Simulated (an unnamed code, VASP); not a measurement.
**Two plane-wave programs on VCuSi3**

The input INCAR:

```
SYSTEM = VCuSi3
  PREC = Accurate
  ENCUT = 600
  EDIFF = 1E-7
  ISMEAR = 0
  SIGMA = 0.1
  LREAL = .False.
  LASPH = .True.
  NELM = 200
  ALGO = Normal
  ISIF = 3
  LWAVE = .False.
  LCHARG = .False.
  ISPIN = 2
  MAGMOM = 2.43 0 0 0 0
  LORBIT = 11
  LMAXMIX = 4
  GGA = PE
  IBRION = 2
  NSW = 90
  EDIFFG = -0.04
  GGA_COMPAT = .False.
  NELMIN = 4
```

File KPOINTS:

```
Automatic mesh
0
Gamma
  4 4 4
  0 0 0
```

Contents of POSCAR:

```
VCuSi3
1.0
    4.0551850586      0.0000000000      0.0000000000
    0.0000000000      4.0551850586      0.0000000000
    0.0000000000      0.0000000000      4.0551850586
V Si Cu
1 3 1
Direct
    0.0000000000      0.0000000000      0.0000000000
    0.0000000000      0.5000000000      0.5000000000
    0.5000000000      0.0000000000      0.5000000000
    0.5000000000      0.5000000000      0.0000000000
    0.5000000000      0.5000000000      0.5000000000
```

Input for the unnamed code:

```yaml
crystal:
  lattice:
    - [4.0551850586, 0.0, 0.0]
    - [0.0, 4.0551850586, 0.0]
    - [0.0, 0.0, 4.0551850586]
  atoms:
    - { symbol: V, position: [0.0, 0.0, 0.0], spin: 2.43 }
    - { symbol: Si, position: [0.0, 0.5, 0.5] }
    - { symbol: Si, position: [0.5, 0.0, 0.5] }
    - { symbol: Si, position: [0.5, 0.5, 0.0] }
    - { symbol: Cu, position: [0.5, 0.5, 0.5] }
basis:
  ecutwfc: 420
kpoints:
  mp_grid: { grid: [4, 4, 4] }
hamiltonian:
  xc: pbe
scf:
  occupations: { method: gaussian, width: 0.1 }
  lower_state_search: "off"
output:
  forces: true
  stress: true
  eigenvalues: true
  populations: true
magnetization:
  spin_polarized: true
relax:
  adjacent_minimum: "off"
  f_tol: 0.04
  max_steps: 70
  cell: { stress_tol: 0.4 }
```

Alike in both runs: task relaxation of cell and atoms; functional PBE; k mesh 4 × 4 × 4; occupations gaussian, width 0.1 eV; collinear spin.

```csv
,VASP,unnamed code
version,VASP 6.6.1,unnamed code
potentials or method,"VASP PAW PBE potentials, release 64 (V_sv, Si, Cu), cutoff 600 eV","scalar-relativistic, plane waves, PAW"
valence electrons in the cell,36,44
```

```csv
,VASP,unnamed code,unnamed code less VASP
"gap on the k mesh at the Fermi level, each at its own relaxed structure (eV)",none,none,-
net moment per atom (μB),0.00,0.68,+0.684
size of the moment on the site where the two differ most (μB),0.00,2.85,+2.850
relaxed volume (Å³/atom),17.09,17.74,+0.649
relaxed cell length with the largest relative difference (Å),4.404,4.459,+0.0551
```

The net moments are unlike, so the other rows may belong to different states. Site moments also hang on the region over which each program counts them. A gap of «none» marks a metal or a gap that the smearing closes. VASP's potentials hold 36 valence electrons a cell and the unnamed code's 44, so a difference there can come from the potentials and not from the codes.

The k mesh is coarse, so the values compare programs but aren't converged. Noted on VASP's run: the volume moved by over 15 %.

How long it took:

|  | unnamed code | VASP |
| --- | --- | --- |
| wall time | 26 s | not given |
| run on | 1 thread | 1 core |
| processor | Arm Neoverse V2 | Intel Xeon 8259CL |
| launch command | `dft run input.yaml --threads 1 --pin off --max-ram 2560MiB --backend cpu --events-out ev --progress --plain --runs-dir out` | `mpirun -np 1 vasp_std > vasp.out` |

Each time is that of a single run on a host shared with other jobs, which can slow it. The unnamed code's time covers its whole relaxation, of 8 steps. The unnamed code was a development build. These times show the scale of the cost.
